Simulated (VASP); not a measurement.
Input of a VASP 6.6.1 run:

INCAR

```
SYSTEM = Si19C18
PREC = Accurate ; ENCUT = 520
EDIFF = 1E-6 ; ISMEAR = 0
SIGMA = 0.01 ; LREAL = Auto
LASPH = .True. ; NELM = 150
ALGO = Normal ; ISIF = 2
LWAVE = .False. ; LCHARG = .False.
ISPIN = 2 ; MAGMOM = 0 0 0 0 0 0 0 0 0 0.1 0.1 0 0 0.1 0 0 0 0 0.1 0.1 0 0.1 0 0.1 0 0 0 0 0 0 0 0 0 0.1 0 0.1 0.1
LORBIT = 11 ; GGA = PE
IBRION = 2 ; NSW = 65
EDIFFG = -0.025 ; NELECT = 147.0
LUSENCCL = .False.
```

File KPOINTS:

```
Automatic mesh
0
Gamma
  2 2 2
  0.5 0.5 0.5
```

POSCAR

```
Si19C18
1.0
    4.6379047771      2.6776955715     -5.0742922873
    0.0000000000     -5.3553911431     -5.0742922873
   -4.6379047771      2.6776955715     -5.0742922873
Si C
19 18
Direct
    0.9452931206      0.2803875515      0.2813622986
    0.9477026772      0.9459650514      0.5864465836
    0.2821353204      0.2803932500      0.9445036048
    0.6092345401      0.2836170614      0.6084392252
    0.2821486250      0.9435422907      0.2813557896
    0.9477399052      0.5854809306      0.9468917424
    0.2854043989      0.6074283160      0.6084548067
    0.5872129567      0.9459470789      0.9469349049
    0.6092064351      0.6074554738      0.2846259320
    0.8947794080      0.2211147227      0.8938865029
    0.8969971849      0.8914663392      0.2259853586
    0.2253884660      0.2236582633      0.5559582253
    0.5567456355      0.2236347638      0.2246172404
    0.2240189372      0.8945272366      0.8936860541
    0.8919013999      0.5556987931      0.5566695305
    0.2253674417      0.5549875439      0.2246353387
    0.5574493241      0.8901328256      0.5566951654
    0.5574663065      0.5557113585      0.8911082565
    0.9014087410      0.8996735322      0.8993117708
    0.8214289012      0.1570158537      0.1574114430
    0.8195159229      0.8177785156      0.4850537037
    0.1616632700      0.1565961447      0.8214931766
    0.4874031518      0.1536334803      0.4866141323
    0.1619020717      0.8175153010      0.1601022142
    0.8195295117      0.4840542024      0.8187547338
    0.1553927776      0.4856508153      0.4866271490
    0.4857830856      0.8177770929      0.8187616766
    0.4873941529      0.4856450893      0.1546151753
    0.1019278584      0.4266520883      0.1011485732
    0.1019364418      0.1001877778      0.4276108408
    0.4337188751      0.4319233213      0.7657281396
    0.7664994896      0.4319239199      0.4329151392
    0.4283988467      0.1001845799      0.1011515748
    0.1061701934      0.7575635473      0.7596353378
    0.4336833494      0.7647441093      0.4329188699
    0.7598829263      0.1024596242      0.7615092729
    0.7639924715      0.7573037239      0.1030250147
```

Potentials or basis: VASP PAW PBE potentials, release 64 (Si, C).

Launch:

```bash
$ cat potpaw_PBE.64/Si/POTCAR potpaw_PBE.64/C/POTCAR > POTCAR
$ mpirun -np 1 vasp_std > vasp.out
```

Q: What does it give for the site moments?

A: Si +0.01, +0.02, +0.00, +0.06 (each value once); C -0.00, +0.00, +0.01 (each value once) μB.

Q: What does it give for the energy gained by relaxing?

A: 4.4 meV/atom.

The path:
| step | energy change (eV) | largest force (eV/Å) | pressure (GPa) |
| --- | --- | --- | --- |
| 1 | 0.0000 | 1.5003 | 2.94 |
| 2 | -0.0657 | 0.8954 | 2.82 |
| 3 | -0.1232 | 0.3935 | 2.81 |
| 4 | -0.1475 | 0.2343 | 2.75 |
| 5 | -0.1479 | 0.2376 | 2.74 |
| 6 | -0.1582 | 0.1354 | 2.73 |
| 7 | -0.1582 | 0.1376 | 2.73 |
| 8 | -0.1606 | 0.0842 | 2.73 |
| 9 | -0.1606 | 0.0653 | 2.73 |
| 10 | -0.1615 | 0.0465 | 2.73 |
| 11 | -0.1616 | 0.0545 | 2.73 |
| 12 | -0.1619 | 0.0218 | 2.72 |

Caveat: the cell carries a net charge on a neutralising background, which shifts energy and pressure; the cell differs from its parent crystal (with an interstitial atom); the cell is charged against a uniform background, so pressure and absolute levels hang on convention.

Cost: the PBE relaxation behind this (37 atoms in its input) took 11 min of wall time on one NVIDIA H100 GPU, with one MPI rank of Intel Xeon Platinum 8481C (Sapphire Rapids). The host and GPU were shared with other jobs, which can slow a run.
